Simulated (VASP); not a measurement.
# Ta2Al3Sn (P-4m2) in VASP: notebook

Ta2Al3Sn is run at these levels: PBE; tasks: single point, relaxation of cell and atoms.

All numbers are computed with VASP 6.6.1; they aren't measurements. Logs are shortened: lines on timing, memory, paths and dates and some standing lists are left out, and cuts for length are marked.

## (1) The cell of the first run

It takes space group P-4m2 (No. 115, tetragonal). Conventional cell: a = 3.901 Å, b = 3.901 Å, c = 7.171 Å, α = 90.00°, β = 90.00°, γ = 90.00°. Within 3.5 Å of Ta (site symmetry 2mm) lie 7 Al at 2.66 to 2.96 Å and 2 Sn at 2.96 Å. Al (site symmetry -4m2) has 4 Sn at 2.76 Å and 4 Ta at 2.96 Å and 4 Al at 3.00 Å within 3.6 Å. Within 3.5 Å of Al (site symmetry 2mm) lie 5 Ta at 2.66 to 2.76 Å and 2 Al at 3.00 Å and 2 Sn at 3.00 Å. Sn (site symmetry -4m2) has 8 Al at 2.76 to 3.00 Å and 4 Ta at 2.96 Å within 3.6 Å.

The cell was generated, and may not be a known phase.

## (2) Single point, PBE

The input, INCAR:

```
SYSTEM = Ta2Al3Sn
ALGO     = Fast           ! electronic algorithm
EDIFF    = 1E-7           ! SCF threshold, eV
ENCUT    = 520            ! plane-wave cutoff, eV
GGA      = PE             ! functional
ISIF     = 2              ! what is computed and relaxed
ISMEAR   = 0              ! smearing method
LASPH    = .TRUE.         ! aspherical terms in the spheres
LCHARG   = .FALSE.        ! write CHGCAR
LREAL    = .FALSE.        ! projectors in reciprocal space
LWAVE    = .FALSE.        ! write WAVECAR
NBANDS   = 32             ! bands
NELM     = 100            ! most SCF steps
PREC     = Accurate       ! precision mode
SIGMA    = 0.1            ! smearing width, eV
```

The input, KPOINTS:

```
k-points
0
G
  10 10 6
  0 0 0
```

The input, POSCAR:

```
Ta2Al3Sn
1.0
    3.9010438874      0.0000000000      0.0000000000
    0.0000000000      3.9010438874      0.0000000000
    0.0000000000      0.0000000000      7.1712966269
Ta Al Sn
2 3 1
Direct
    0.5000000000      0.0000000000      0.3108078438
    0.0000000000      0.5000000000      0.6891921562
    0.0000000000      0.0000000000      0.0000000000
    0.5000000000      0.0000000000      0.6821697858
    0.0000000000      0.5000000000      0.3178302142
    0.5000000000      0.5000000000      0.0000000000
```

Potentials or basis: VASP PAW PBE potentials, release 64 (Ta_pv, Al, Sn_d).

Started as:

```
$ cat potpaw_PBE.64/Ta_pv/POTCAR potpaw_PBE.64/Al/POTCAR potpaw_PBE.64/Sn_d/POTCAR > POTCAR
$ mpirun -np 1 vasp_std > vasp.out
```

OUTCAR:

```text
SYSTEM = Ta2Al3Sn
   EDIFF = 1E-7
   ENCUT = 520
   GGA = PE
   ISIF = 2
   ISMEAR = 0
   LASPH = .TRUE.
   LREAL = .FALSE.
   NELM = 100
   PREC = Accurate

 ion  position               nearest neighbor table
   1  0.500  0.000  0.311-   4 2.66   5 2.76   5 2.76   5 2.76   5 2.76   6 2.96   3 2.96   6 2.96
                             3 2.96
   2  0.000  0.500  0.689-   5 2.66   4 2.76   4 2.76   4 2.76   4 2.76   3 2.96   6 2.96   6 2.96
                             3 2.96
   3  0.000  0.000  0.000-   6 2.76   6 2.76   6 2.76   6 2.76   2 2.96   1 2.96   1 2.96   2 2.96
                             5 3.00   4 3.00   5 3.00   4 3.00
   4  0.500  0.000  0.682-   1 2.66   2 2.76   2 2.76   2 2.76   2 2.76   6 3.00   6 3.00   3 3.00
                             3 3.00
   5  0.000  0.500  0.318-   2 2.66   1 2.76   1 2.76   1 2.76   1 2.76   3 3.00   6 3.00   6 3.00
                             3 3.00
   6  0.500  0.500  0.000-   3 2.76   3 2.76   3 2.76   3 2.76   2 2.96   2 2.96   1 2.96   1 2.96
                             4 3.00   5 3.00   5 3.00   4 3.00

  LATTYP: Found a simple tetragonal cell.
 ALAT       =     3.9010438874
 C/A-ratio  =     1.8383019607

  Lattice vectors:

 A1 = (   3.9010438874,   0.0000000000,   0.0000000000)
 A2 = (   0.0000000000,   3.9010438874,   0.0000000000)
 A3 = (   0.0000000000,   0.0000000000,   7.1712966269)

Analysis of symmetry for initial positions (statically):
=====================================================================
 Subroutine PRICEL returns:
 Original cell was already a primitive cell.

 Routine SETGRP: Setting up the symmetry group for a
 simple tetragonal supercell.

 Subroutine GETGRP returns: Found  8 space group operations
 (whereof  8 operations were pure point group operations)
 out of a pool of 16 trial point group operations.

The static configuration has the point symmetry D_2d.

Analysis of symmetry for dynamics (positions and initial velocities):
=====================================================================
 Subroutine PRICEL returns:
 Original cell was already a primitive cell.

 Routine SETGRP: Setting up the symmetry group for a
 simple tetragonal supercell.

 Subroutine GETGRP returns: Found  8 space group operations
 (whereof  8 operations were pure point group operations)
 out of a pool of 16 trial point group operations.

The dynamic configuration has the point symmetry D_2d.

 Subroutine INISYM returns: Found  8 space group operations
 (whereof  8 operations are pure point group operations),
 and found     1 'primitive' translations

----------------------------------------------------------------------------------------

                                     Primitive cell
[... 102 lines left out ...]
   NSW    =      0    number of steps for IOM
   IBRION =     -1    ionic relax: 0-MD 1-quasi-New 2-CG
   NFREE  =      0    steps in history (QN), initial steepest desc. (CG)
   ISIF   =      2    stress and relaxation
   ISYM   =      2    0-nonsym 1-usesym 2-fastsym
   POTIM  = 0.5000    time-step for ionic-motion
   TEBEG  =    0.0;   TEEND  =   0.0 temperature during run
   PSTRESS=    0.0 pullay stress
   NELECT =      45.0000    total number of electrons
   NUPDOWN=      -1.0000    fix difference up-down
   EMIN   =  10.00;   EMAX   =-10.00  energy-range for DOS
   EFERMI =   0.00;   METHOD = LEGACY
   ISMEAR =     0;   SIGMA  =   0.10  broadening in eV -4-tet -1-fermi 0-gaus
   EFERMI_NEDOS =   21; number of points for ismear=-14 and -15
   IALGO  =     68    algorithm
   IMIX   =      4    mixing-type and parameters
     AMIX     =   0.40;   BMIX     =  1.00
     AMIX_MAG =   1.60;   BMIX_MAG =  1.00
  volume/ion in A,a.u.               =      18.19       122.75
  Fermi-wavevector in a.u.,A,eV,Ry     =   1.218501  2.302633 20.201177  1.484745
  Thomas-Fermi vector in A             =   2.353785
   LORBIT       =      0    0 simple, 1 ext, 2 COOP (PROOUT), +10 PAW based schemes
   GGA     = PE    functional components
   LHFCALC =     F    Hartree Fock is set to
   AEXX    =    0.0000 exact exchange contribution
   IVDW    =     0    specifies the selected vdW correction
   LEPSILON=     F    determine dielectric tensor
   LRPA    =     F    only Hartree local field effects (RPA)
 non-spin polarized calculation
 RMM-DIIS sequential band-by-band and
 Gauss-broadening in eV      SIGMA  =   0.10
  energy-cutoff  :      520.00
  volume of cell :      109.13
 maximum number of plane-waves:      2960
 NGX is ok and might be reduce to    30

 number of electron      44.9999995 magnetization

 Free energy of the ion-electron system (eV)
  ---------------------------------------------------
  ext. energy  EPLUGINS =         0.00000000
  ---------------------------------------------------
  free energy    TOTEN  =       -37.50181463 eV

  energy without entropy =      -37.48562477  energy(sigma->0) =      -37.49371970

 E-fermi :   7.8053     XC(G=0): -11.1695

 val. band max:        7.8044823033   @ k =   0.0000   0.0000   0.0000
 cond. band min:       7.8092070173   @ k =   0.5000   0.3000   0.5000
 fundamental gap:      0.0047247140
 Fermi energy:         7.8053337779

 k-point     1 :       0.0000    0.0000    0.0000
  band No.  band energies     occupation
      1     -26.9206      2.00000
      2     -26.9206      2.00000
      3     -26.8936      2.00000
      4     -26.8931      2.00000
      5     -26.8931      2.00000
      6     -26.8599      2.00000
[... 829 lines left out ...]
     31      11.8966      0.00000
     32      12.8166      0.00000

 [... further k-points ...]
[... 5 lines left out ...]
  --------------------------------------------------------------------------------------
  -------------------------------------------------------------------------------------
  Total       -0.0035496     -0.0035496     -0.0208746      0.0000000      0.0000000      0.0000000
  in kB       -0.0521108     -0.0521108     -0.3064573      0.0000000      0.0000000      0.0000000
  external PRESSURE =      -0.1368930 kB  Pullay stress =       0.0000000 kB

 VOLUME and BASIS-vectors are now :
 -----------------------------------------------------------------------------
  energy-cutoff  :      520.00
  volume of cell :      109.13
      direct lattice vectors                 reciprocal lattice vectors
     3.901043887  0.000000000  0.000000000     0.256341643  0.000000000  0.000000000
     0.000000000  3.901043887  0.000000000     0.000000000  0.256341643  0.000000000
     0.000000000  0.000000000  7.171296627     0.000000000  0.000000000  0.139444797

 POSITION                                       TOTAL-FORCE (eV/Angst)
 -----------------------------------------------------------------------------------
      1.95052      0.00000      2.22890         0.000000     -0.000000     -0.004393
      0.00000      1.95052      4.94240         0.000000     -0.000000      0.004393
      0.00000      0.00000      0.00000         0.000000     -0.000000      0.000000
      1.95052      0.00000      4.89204         0.000000     -0.000000     -0.004183
      0.00000      1.95052      2.27925        -0.000000     -0.000000      0.004183
      1.95052      1.95052      0.00000         0.000000      0.000000      0.000000
 -----------------------------------------------------------------------------------
    total drift:                                0.000000      0.000000      0.000000

  FREE ENERGIE OF THE ION-ELECTRON SYSTEM (eV)
  ---------------------------------------------------
  free  energy   TOTEN  =       -37.5018146265 eV

  energy  without entropy=      -37.4856247735  energy(sigma->0) =      -37.49371970
```

OSZICAR:

```text
N       E                     dE             d eps       ncg     rms          rms(c)
DAV:   1     0.377425110443E+03    0.37743E+03   -0.21625E+04  5424   0.156E+03
DAV:   2    -0.599451045992E+01   -0.38342E+03   -0.36897E+03  5480   0.448E+02
DAV:   3    -0.379059063353E+02   -0.31911E+02   -0.30391E+02  6616   0.111E+02
DAV:   4    -0.391882733298E+02   -0.12824E+01   -0.12605E+01  6720   0.208E+01
DAV:   5    -0.392297253208E+02   -0.41452E-01   -0.41424E-01  7696   0.402E+00    0.168E+01
RMM:   6    -0.375741586277E+02    0.16556E+01   -0.45325E+00  6473   0.884E+00    0.688E+00
RMM:   7    -0.375302060389E+02    0.43953E-01   -0.16306E+00  7025   0.516E+00    0.205E+00
RMM:   8    -0.374983695086E+02    0.31837E-01   -0.14699E-01  7353   0.196E+00    0.599E-01
RMM:   9    -0.375017399203E+02   -0.33704E-02   -0.49400E-02  7957   0.880E-01    0.260E-01
RMM:  10    -0.375016912630E+02    0.48657E-04   -0.59502E-03  8182   0.407E-01    0.181E-01
RMM:  11    -0.375017977813E+02   -0.10652E-03   -0.16003E-03  8642   0.183E-01    0.530E-02
RMM:  12    -0.375018078110E+02   -0.10030E-04   -0.23000E-04  8743   0.790E-02    0.254E-02
RMM:  13    -0.375018136451E+02   -0.58341E-05   -0.53904E-05  8869   0.303E-02    0.565E-03
RMM:  14    -0.375018145321E+02   -0.88701E-06   -0.67780E-06  7877   0.114E-02    0.681E-03
RMM:  15    -0.375018146438E+02   -0.11170E-06   -0.25736E-06  7324   0.716E-03    0.300E-03
RMM:  16    -0.375018146265E+02    0.17299E-07   -0.73150E-07  6705   0.441E-03
   1 F= -.37501815E+02 E0= -.37493720E+02  d E =-.161899E-01
```

It took 5 min on 1 thread of Intel Xeon Platinum 8259CL at 2.50GHz (Skylake/Cascade Lake), shared host; peak memory 0.41 GiB.

Results:

```
Free energy            : -37.5018 eV
Pressure               : 0.0 GPa
Largest force          : 0.004 eV/Å
Band gap on the k mesh : zero (an odd number of electrons rules out a gap without spin polarisation)
```

Forces on the atoms (eV/Å):
```
Ta   0.000  0.000 -0.004
Ta   0.000  0.000  0.004
Al   0.000  0.000  0.000
Al   0.000  0.000 -0.004
Al   0.000  0.000  0.004
Sn   0.000  0.000  0.000
```

Caveat: spin-orbit coupling is left out, which moves the levels of the heavy elements.

## (3) Relaxation of cell and atoms, PBE

This run uses another cell than the first one, of 18.28 Å³/atom.

The input, INCAR:

```
ALGO = Fast
EDIFF = 1E-7
EDIFFG = -0.01
ENCUT = 600
GGA = PE
IBRION = 2
ISIF = 3
ISMEAR = 0
LASPH = True
LCHARG = False
LREAL = False
LWAVE = False
NELM = 100
NSW = 100
PREC = Accurate
SIGMA = 0.1
```

The input, KPOINTS:

```
k-points
0
Gamma
  10 10 6
```

The input, POSCAR:

```
Ta2Al3Sn
1.0
    3.8994502985      0.0000000000      0.0000000000
    0.0000000000      3.8994502985      0.0000000000
    0.0000000000      0.0000000000      7.2120458356
Ta Al Sn
2 3 1
Direct
    0.5000000000      0.0000000000      0.3068038739
    0.0000000000      0.5000000000      0.6931961261
    0.0000000000      0.0000000000      0.0000000000
    0.5000000000      0.0000000000      0.6794703851
    0.0000000000      0.5000000000      0.3205296149
    0.5000000000      0.5000000000      0.0000000000
```

Potentials or basis: VASP PAW PBE potentials, release 64 (Ta_pv, Al, Sn_d).

Started as:

```
$ cat potpaw_PBE.64/Ta_pv/POTCAR potpaw_PBE.64/Al/POTCAR potpaw_PBE.64/Sn_d/POTCAR > POTCAR
$ mpirun -np 1 vasp_std > vasp.out
```

Wall time 24 min (1 thread of Intel Xeon Platinum 8259CL at 2.50GHz (Skylake/Cascade Lake), shared host); peak memory 0.48 GiB.

The run converged. Its results:

| Item | Value |
| --- | --- |
| Free energy | -37.5028 eV |
| Relaxed volume | 18.19 Å³/atom |
| Relaxed cell | a = 3.901 Å, b = 3.901 Å, c = 7.174 Å, α = 90.00°, β = 90.00°, γ = 90.00° |
| Space group after relaxing (to 0.1 Å) | P-4m2 (No. 115) |
| Energy gained by relaxing | 1.0 meV/atom |
| Ionic steps | 8 |
| Pressure after relaxing | 0.0 GPa |
| Largest force after relaxing | 0.004 eV/Å |
| Band gap on the k mesh | zero (an odd number of electrons rules out a gap without spin polarisation) |

Forces on the atoms (eV/Å):
```
Ta   0.000  0.000 -0.004
Ta   0.000  0.000  0.004
Al   0.000  0.000  0.000
Al   0.000  0.000  0.004
Al   0.000  0.000 -0.004
Sn   0.000  0.000  0.000
```

The path:
```csv
step,energy change (eV),largest force (eV/Å),pressure (GPa),volume (Å³)
1,0.0000,0.1858,-0.18,109.66
2,-0.0032,0.1028,0.08,109.34
3,-0.0035,0.0809,0.21,109.18
4,-0.0046,0.0759,-0.19,109.47
5,-0.0046,0.0752,-0.24,109.51
6,-0.0055,0.0431,-0.02,109.23
7,-0.0055,0.0299,0.07,109.13
8,-0.0059,0.0045,0.02,109.14
```

Final structure:
```xyz
6
Lattice="3.9006 0.0000 0.0000 0.0000 3.9006 0.0000 0.0000 0.0000 7.1737" Properties=species:S:1:pos:R:3 pbc="T T T"
Ta    1.9503    3.9006    2.2287
Ta    0.0000    1.9503    4.9450
Al    0.0000    3.9006    0.0000
Al    1.9503    0.0000    4.8917
Al    3.9006    1.9503    2.2820
Sn    1.9503    1.9503    0.0000
```

Levels at points of the mesh, in eV from the Fermi level:
```tsv
k point	band 18	band 19	band 20	band 21	band 22	band 23	band 24	band 25	band 26	band 27
(0.00, 0.00, 0.00)	-2.49	-1.97	-1.43	0.00	0.02	0.02	0.32	0.32	0.52	1.22
(0.50, 0.00, 0.00)	-2.02	-1.85	-1.67	-1.66	-0.77	-0.22	1.40	1.49	2.00	2.12
(0.50, 0.50, 0.00)	-3.52	-2.82	-2.63	-2.59	-1.25	-1.25	0.93	0.93	1.89	1.94
(0.00, 0.00, 0.50)	-2.67	-2.61	-0.91	-0.52	-0.52	0.03	0.48	1.35	1.35	1.59
(0.50, 0.00, 0.50)	-2.31	-2.29	-2.01	-1.98	0.01	0.24	1.09	1.38	1.58	1.58
(0.50, 0.50, 0.50)	-3.50	-2.91	-2.50	-2.36	0.84	0.84	1.39	1.39	1.39	1.63
```

Caveat: spin-orbit coupling is left out, which moves the levels of the heavy elements.

The gap in the log of VASP goes by the Fermi energy; the results here count the filled bands.